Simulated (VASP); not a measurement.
# TmF (Fd-3m) in VASP: single point with PBE

Aim: the single point of TmF with PBE.

All numbers are computed with VASP 6.6.1; they aren't measurements. Logs are shortened: lines on timing, memory, paths and dates and some standing lists are left out, and cuts for length are marked.

## 1. The cell of the first run

It takes space group Fd-3m (No. 227, cubic). Conventional cell: a = 6.909 Å, b = 6.909 Å, c = 6.909 Å, α = 90.00°, β = 90.00°, γ = 90.00°. Tm (site symmetry -43m) has 4 Tm at 2.99 Å and 10 F at 2.99 to 3.45 Å within 3.9 Å. Within 3.9 Å of F (site symmetry -43m) lie 10 Tm at 2.99 to 3.45 Å and 4 F at 2.99 Å.

## 2. Single point, PBE

INCAR

```
SYSTEM = TmF
PREC = Accurate
ENCUT = 520
EDIFF = 1E-6
ISMEAR = 0
SIGMA = 0.1
LREAL = .FALSE.
LASPH = .TRUE.
NELM = 100
ALGO = Normal
ISIF = 2
LWAVE = .FALSE.
LCHARG = .FALSE.
GGA = PE
NBANDS = 38
```

KPOINTS

```
regular mesh
0
G
  4 4 4
  0 0 0
```

POSCAR

```
TmF
1.0
    0.0000000000      3.4546775800      3.4546775800
    3.4546775800      0.0000000000      3.4546775800
    3.4546775800      3.4546775800      0.0000000000
Tm F
2 2
Direct
    0.5000000000      0.5000000000      0.5000000000
    0.7500000000      0.7500000000      0.7500000000
    0.0000000000      0.0000000000      0.0000000000
    0.2500000000      0.2500000000      0.2500000000
```

Potentials or basis: VASP PAW PBE potentials, release 64 (Tm, F).

Run with:

```sh
$ cat potpaw_PBE.64/Tm/POTCAR potpaw_PBE.64/F/POTCAR > POTCAR
$ mpirun -np 1 vasp_std > vasp.out
```

OUTCAR:

```text
SYSTEM = TmF
   PREC = Accurate
   ENCUT = 520
   EDIFF = 1E-6
   ISMEAR = 0
   LREAL = .FALSE.
   LASPH = .TRUE.
   NELM = 100
   ISIF = 2
   GGA = PE

 ion  position               nearest neighbor table
   1  0.500  0.500  0.500-   2 2.99   2 2.99   2 2.99   2 2.99
   2  0.750  0.750  0.750-   1 2.99   1 2.99   1 2.99   1 2.99
   3  0.000  0.000  0.000-
   4  0.250  0.250  0.250-

  LATTYP: Found a face centered cubic cell.
 ALAT       =     6.9093551600

  Lattice vectors:

 A1 = (   0.0000000000,   3.4546775800,   3.4546775800)
 A2 = (   3.4546775800,   0.0000000000,   3.4546775800)
 A3 = (   3.4546775800,   3.4546775800,   0.0000000000)

Analysis of symmetry for initial positions (statically):
=====================================================================
 Subroutine PRICEL returns:
 Original cell was already a primitive cell.

 Routine SETGRP: Setting up the symmetry group for a
 face centered cubic supercell.

 Subroutine GETGRP returns: Found 48 space group operations
 (whereof 24 operations were pure point group operations)
 out of a pool of 48 trial point group operations.

The static configuration has the point symmetry T_d .
 The point group associated with its full space group is O_h .

Analysis of symmetry for dynamics (positions and initial velocities):
=====================================================================
 Subroutine PRICEL returns:
 Original cell was already a primitive cell.

 Routine SETGRP: Setting up the symmetry group for a
 face centered cubic supercell.

 Subroutine GETGRP returns: Found 48 space group operations
 (whereof 24 operations were pure point group operations)
 out of a pool of 48 trial point group operations.

The dynamic configuration has the point symmetry T_d .
 The point group associated with its full space group is O_h .

 Subroutine INISYM returns: Found 48 space group operations
 (whereof 24 operations are pure point group operations),
 and found     1 'primitive' translations

----------------------------------------------------------------------------------------

                                     Primitive cell

  volume of cell :      82.4618

  direct lattice vectors                    reciprocal lattice vectors
     0.000000000  3.454677580  3.454677580    -0.144731307  0.144731307  0.144731307
     3.454677580  0.000000000  3.454677580     0.144731307 -0.144731307  0.144731307
     3.454677580  3.454677580  0.000000000     0.144731307  0.144731307 -0.144731307

  length of vectors
     4.885651887  4.885651887  4.885651887     0.250681976  0.250681976  0.250681976

  position of ions in fractional coordinates (direct lattice)
     0.500000000  0.500000000  0.500000000
     0.750000000  0.750000000  0.750000000
     0.000000000  0.000000000  0.000000000
     0.250000000  0.250000000  0.250000000

  ion indices of the primitive-cell ions
   primitive index   ion index
                 1           1
                 2           2
                 3           3
                 4           4

----------------------------------------------------------------------------------------

 KPOINTS: regular mesh

Automatic generation of k-mesh.
 Grid dimensions read from file:
 generate k-points for:    4    4    4

 Generating k-lattice:

  Cartesian coordinates                     Fractional coordinates (reciprocal lattice)
    -0.036182827  0.036182827  0.036182827     0.250000000  0.000000000  0.000000000
     0.036182827 -0.036182827  0.036182827     0.000000000  0.250000000  0.000000000
     0.036182827  0.036182827 -0.036182827     0.000000000  0.000000000  0.250000000

  Length of vectors
     0.062670494  0.062670494  0.062670494

  Shift w.r.t. Gamma in fractional coordinates (k-lattice)
     0.000000000  0.000000000  0.000000000

 Subroutine IBZKPT returns following result:
 ===========================================

 Found      8 irreducible k-points:

 Following reciprocal coordinates:
            Coordinates               Weight
  0.000000  0.000000  0.000000      1.000000
  0.250000  0.000000  0.000000      8.000000
  0.500000  0.000000  0.000000      4.000000
  0.250000  0.250000  0.000000      6.000000
  0.500000  0.250000  0.000000     24.000000
 -0.250000  0.250000  0.000000     12.000000
  0.500000  0.500000  0.000000      3.000000
 -0.250000  0.500000  0.250000      6.000000
   k-points           NKPTS =      8   k-points in BZ     NKDIM =      8   number of bands    NBANDS=     38
   number of dos      NEDOS =    301   number of ions     NIONS =      4
   total plane-waves  NPLWV =  46656
   dimension x,y,z NGX =    36 NGY =   36 NGZ =   36
   dimension x,y,z NGXF=    72 NGYF=   72 NGZF=   72
   ions per type =               2   2
   NGX,Y,Z   is equivalent  to a cutoff of  12.25, 12.25, 12.25 a.u.
   NGXF,Y,Z  is equivalent  to a cutoff of  24.50, 24.50, 24.50 a.u.
 SYSTEM =  TmF
   PREC   = accura    normal or accurate (medium, high low for compatibility)
   ISTART =      0    job   : 0-new  1-cont  2-samecut
   ICHARG =      2    charge: 1-file 2-atom 10-const
   ISPIN  =      1    spin polarized calculation?
   LNONCOLLINEAR =      F non collinear calculations
   LSORBIT =      F    spin-orbit coupling
   LASPH  =      T    aspherical Exc in radial PAW
   ENCUT  =  520.0 eV  38.22 Ry    6.18 a.u.   9.08  9.08  9.08*2*pi/ulx,y,z
   NELM   =    100;   NELMIN=  2; NELMDL= -5     # of ELM steps
   EDIFF  = 0.1E-05   stopping-criterion for ELM
   LREAL  =      F    real-space projection
   EDIFFG = 0.1E-04   stopping-criterion for IOM
   NSW    =      0    number of steps for IOM
   IBRION =     -1    ionic relax: 0-MD 1-quasi-New 2-CG
   NFREE  =      0    steps in history (QN), initial steepest desc. (CG)
   ISIF   =      2    stress and relaxation
   ISYM   =      2    0-nonsym 1-usesym 2-fastsym
   POTIM  = 0.5000    time-step for ionic-motion
   TEBEG  =    0.0;   TEEND  =   0.0 temperature during run
   PSTRESS=    0.0 pullay stress
   NELECT =      60.0000    total number of electrons
   NUPDOWN=      -1.0000    fix difference up-down
   EMIN   =  10.00;   EMAX   =-10.00  energy-range for DOS
   EFERMI =   0.00;   METHOD = LEGACY
   ISMEAR =     0;   SIGMA  =   0.10  broadening in eV -4-tet -1-fermi 0-gaus
   EFERMI_NEDOS =   21; number of points for ismear=-14 and -15
   IALGO  =     38    algorithm
   IMIX   =      4    mixing-type and parameters
     AMIX     =   0.40;   BMIX     =  1.00
     AMIX_MAG =   1.60;   BMIX_MAG =  1.00
  volume/ion in A,a.u.               =      20.62       139.12
  Fermi-wavevector in a.u.,A,eV,Ry     =   1.472452  2.782530 29.498982  2.168114
  Thomas-Fermi vector in A             =   2.587465
   LORBIT       =      0    0 simple, 1 ext, 2 COOP (PROOUT), +10 PAW based schemes
   GGA     = PE    functional components
   LHFCALC =     F    Hartree Fock is set to
   AEXX    =    0.0000 exact exchange contribution
   IVDW    =     0    specifies the selected vdW correction
   LEPSILON=     F    determine dielectric tensor
   LRPA    =     F    only Hartree local field effects (RPA)
 non-spin polarized calculation
 Gauss-broadening in eV      SIGMA  =   0.10
  energy-cutoff  :      520.00
  volume of cell :       82.46
 maximum number of plane-waves:      2252
   NGX = 19   NGY = 19   NGZ = 19

 number of electron      59.9999996 magnetization

 Free energy of the ion-electron system (eV)
  ---------------------------------------------------
  ext. energy  EPLUGINS =         0.00000000
  ---------------------------------------------------
  free energy    TOTEN  =       -16.15365031 eV

  energy without entropy =      -16.04074571  energy(sigma->0) =      -16.09719801

 E-fermi :   2.5320     XC(G=0):  -9.7662

 val. band max:        2.4655781372   @ k =  -0.2500   0.2500   0.0000
 cond. band min:       2.6259082038   @ k =   0.5000   0.0000   0.0000
 fundamental gap:      0.1603300666
 Fermi energy:         2.5319843105

 k-point     1 :       0.0000    0.0000    0.0000
  band No.  band energies     occupation
      1     -47.9485      2.00000
      2     -47.7436      2.00000
      3     -21.7612      2.00000
      4     -21.7612      2.00000
      5     -21.7612      2.00000
      6     -21.0910      2.00000
[... 30 lines left out ...]
     37       6.2354      0.00000
     38       6.2354      0.00000

 k-point     2 :       0.2500    0.0000    0.0000
  band No.  band energies     occupation
      1     -47.9272      2.00000
      2     -47.7652      2.00000
      3     -21.8021      2.00000
      4     -21.8021      2.00000
      5     -21.7938      2.00000
      6     -21.2008      2.00000
[... 30 lines left out ...]
     37       5.5717      0.00000
     38       6.2584      0.00000

 k-point     3 :       0.5000    0.0000    0.0000
  band No.  band energies     occupation
      1     -47.8976      2.00000
      2     -47.7952      2.00000
      3     -21.8632      2.00000
      4     -21.8388      2.00000
      5     -21.8388      2.00000
      6     -21.1347      2.00000
[... 30 lines left out ...]
     37       4.4437      0.00000
     38       6.5306      0.00000

 k-point     4 :       0.2500    0.2500    0.0000
  band No.  band energies     occupation
      1     -47.9187      2.00000
      2     -47.7738      2.00000
      3     -21.8472      2.00000
      4     -21.8472      2.00000
      5     -21.6811      2.00000
      6     -21.3458      2.00000
[... 30 lines left out ...]
     37       4.4908      0.00000
     38       6.9393      0.00000

 k-point     5 :       0.5000    0.2500    0.0000
  band No.  band energies     occupation
      1     -47.8827      2.00000
      2     -47.8102      2.00000
      3     -21.9624      2.00000
      4     -21.8803      2.00000
      5     -21.6227      2.00000
      6     -21.3108      2.00000
[... 30 lines left out ...]
     37       5.0772      0.00000
     38       6.4721      0.00000

 k-point     6 :      -0.2500    0.2500    0.0000
  band No.  band energies     occupation
      1     -47.8976      2.00000
      2     -47.7952      2.00000
      3     -21.9629      2.00000
      4     -21.8390      2.00000
      5     -21.6630      2.00000
      6     -21.2389      2.00000
[... 30 lines left out ...]
     37       5.6187      0.00000
     38       5.6937      0.00000

 k-point     7 :       0.5000    0.5000    0.0000
  band No.  band energies     occupation
      1     -47.8465      2.00000
      2     -47.8465      2.00000
      3     -21.9181      2.00000
      4     -21.9181      2.00000
      5     -21.5274      2.00000
      6     -21.5274      2.00000
[... 30 lines left out ...]
     37       5.6047      0.00000
     38       5.6047      0.00000

 k-point     8 :      -0.2500    0.5000    0.2500
  band No.  band energies     occupation
      1     -47.8465      2.00000
      2     -47.8465      2.00000
      3     -21.9581      2.00000
      4     -21.9581      2.00000
      5     -21.4370      2.00000
      6     -21.4370      2.00000
[... 30 lines left out ...]
     37       5.3485      0.00000
     38       5.3485      0.00000

------------------------ aborting loop because EDIFF is reached ----------------------------------------

  FORCE on cell =-STRESS in cart. coord.  units (eV):
  Direction    XX          YY          ZZ          XY          YZ          ZX
  --------------------------------------------------------------------------------------
  -------------------------------------------------------------------------------------
  Total       -0.6444128     -0.6444128     -0.6444128     -0.0000000     -0.0000000     -0.0000000
  in kB      -12.5205137    -12.5205137    -12.5205137     -0.0000000     -0.0000000     -0.0000000
  external PRESSURE =     -12.5205137 kB  Pullay stress =       0.0000000 kB

 VOLUME and BASIS-vectors are now :
 -----------------------------------------------------------------------------
  energy-cutoff  :      520.00
  volume of cell :       82.46
      direct lattice vectors                 reciprocal lattice vectors
     0.000000000  3.454677580  3.454677580    -0.144731307  0.144731307  0.144731307
     3.454677580  0.000000000  3.454677580     0.144731307 -0.144731307  0.144731307
     3.454677580  3.454677580  0.000000000     0.144731307  0.144731307 -0.144731307

 POSITION                                       TOTAL-FORCE (eV/Angst)
 -----------------------------------------------------------------------------------
      3.45468      3.45468      3.45468        -0.000000      0.000000     -0.000000
      5.18202      5.18202      5.18202        -0.000000     -0.000000     -0.000000
      0.00000      0.00000      0.00000         0.000000      0.000000      0.000000
      1.72734      1.72734      1.72734        -0.000000     -0.000000     -0.000000
 -----------------------------------------------------------------------------------
    total drift:                                0.000000      0.000000      0.000000

  FREE ENERGIE OF THE ION-ELECTRON SYSTEM (eV)
  ---------------------------------------------------
  free  energy   TOTEN  =       -16.1536503143 eV

  energy  without entropy=      -16.0407457112  energy(sigma->0) =      -16.09719801
```

Wall time 2.7 min (1 thread of Intel Xeon Platinum 8375C at 2.90GHz (Ice Lake), shared host); peak memory 0.21 GiB.

Results:

| Property | Result |
| --- | --- |
| Free energy | -16.1537 eV |
| Pressure | -1.3 GPa |
| Band gap on the k mesh | zero (band 30 reaches 2.46 eV, above the bottom of band 31 at 2.45 eV) |

Caveat: the k points lie up to 0.39 Å⁻¹ apart; spin-orbit coupling is left out, which moves the levels of the heavy elements; the run has no spin polarisation; without U or exact exchange the f levels are misplaced, which can close gaps and shift moments and volumes.
